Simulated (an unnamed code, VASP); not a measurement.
One calculation of Ge, two programs

```xyz
4
Lattice="3.9348 0.0000 0.0000 -1.9674 3.4076 0.0000 0.0000 0.0000 6.6243" Properties=species:S:1:pos:R:3 pbc="T T T"
Ge    0.0000    2.2717    0.0076
Ge    1.9674    1.1359    3.3198
Ge    0.0000    2.2717    2.4699
Ge    1.9674    1.1359    5.7820
```

Change from the starting cell: strained cell.

Alike in both runs: functional r2SCAN; k mesh 9 × 9 × 6; occupations gaussian, width 0.01 eV; no spin polarisation.

The unnamed code relaxed the structure, and its values are those at the end. VASP's run is a single point on that final structure, the one shown.

|  | VASP | unnamed code |
| --- | --- | --- |
| version | VASP 6.6.1 | unnamed code |
| potentials or method | VASP PAW PBE potentials, release 64 (Ge_d) | scalar-relativistic, plane waves, PAW |
| plane-wave cutoff (eV) | 550 | 500 |
| valence electrons in the cell | 56 | 56 |

|  | VASP | unnamed code | unnamed code less VASP |
| --- | --- | --- | --- |
| gap on the k mesh at the Fermi level (eV) | 0.32 | 0.33 | +0.018 |
| least direct gap on the mesh (eV) | 0.34 | 0.36 | +0.023 |
| pressure (GPa) | 2.1 | 2.0 | -0.14 |

VASP's potentials were made for PBE, not for r2SCAN. The functional is the same, so the differences come from potentials, cutoffs and numerics. The unnamed code's warnings: stress scf threshold loose.

Cost of the runs:

- unnamed code: 12 s of wall time on 4 threads of an Arm Neoverse V2, started by `dft run input.yaml --threads 4 --pin off --max-ram 10240MiB --backend cpu --events-out ev --progress --plain --runs-dir out`.

Each run was timed once on a host shared with other jobs, which can slow it. The unnamed code's time covers its whole relaxation, of 2 steps. The unnamed code was a development build. These times show the scale of the cost.
